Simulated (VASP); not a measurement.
Write the native input for VASP 6.6.1 that does the following.

```
Task                   : single point
Functional             : PBE
Dispersion             : D3(BJ)
Potentials or basis    : VASP PAW PBE potentials, release 64 (F, C, H)
Cutoff                 : 520 eV
k mesh                 : 3 × 3 × 1
Occupations            : gaussian, width 0.05 eV
Spin                   : no spin polarisation
Dipole correction      : yes
Further INCAR settings : ALGO = Normal; EDIFF = 1e-06; NBANDS = 18
```

The structure of F2CH2 lies in POSCAR:

```
H2CF2
1.0
    6.3058975174      0.0000000000      0.0000000000
   -3.1529487587      5.4610674438      0.0000000000
    0.0000000000      0.0000000000     23.3832323976
F C H
2 1 2
Direct
    0.7287494322      0.0370919623      0.6553339957
    1.0106048866      0.0136038070      0.6029427015
    0.9291767679      0.1678747856      0.6210916136
    1.0749971168      0.3161934165      0.6463358911
    0.8732753633      0.2328334666      0.5834576674
```

These files were run (other wordings do the same):

INCAR

```
PREC     = Accurate       # precision mode
ENCUT    = 520            # plane-wave cutoff, eV
EDIFF    = 1E-6           # SCF threshold, eV
ISMEAR   = 0              # smearing method
SIGMA    = 0.05           # smearing width, eV
LREAL    = F              # projectors in reciprocal space
LASPH    = T              # aspherical terms in the spheres
NELM     = 80             # most SCF steps
ALGO     = Normal         # electronic algorithm
ISIF     = 2              # what is computed and relaxed
LWAVE    = F              # write WAVECAR
LCHARG   = F              # write CHGCAR
LDIPOL   = T            
IDIPOL   = 3            
DIPOL    = 0.5 0.5 0.622
GGA      = PE             # functional
IVDW     = 12             # dispersion correction
NBANDS   = 18             # bands
```

KPOINTS

```
regular mesh
0
Gamma
  3 3 1
```

Potentials or basis: VASP PAW PBE potentials, release 64 (F, C, H).

Run with:

```bash
$ cat potpaw_PBE.64/F/POTCAR potpaw_PBE.64/C/POTCAR potpaw_PBE.64/H/POTCAR > POTCAR
$ mpirun -np 1 vasp_std > vasp.out
```

It gave:

```yaml
Largest_force: 0.393 eV/Å
Gap_between_the_frontier_levels: 7.14 eV, indirect (the least direct gap lies 2.8 meV higher)
Dispersion_energy_per_atom: -0.009 eV
```

Run time: 86 s on 1 thread of Intel(R) Xeon(R) 6975P-C (Granite Rapids), with other jobs on the host, peak memory 0.85 GiB.
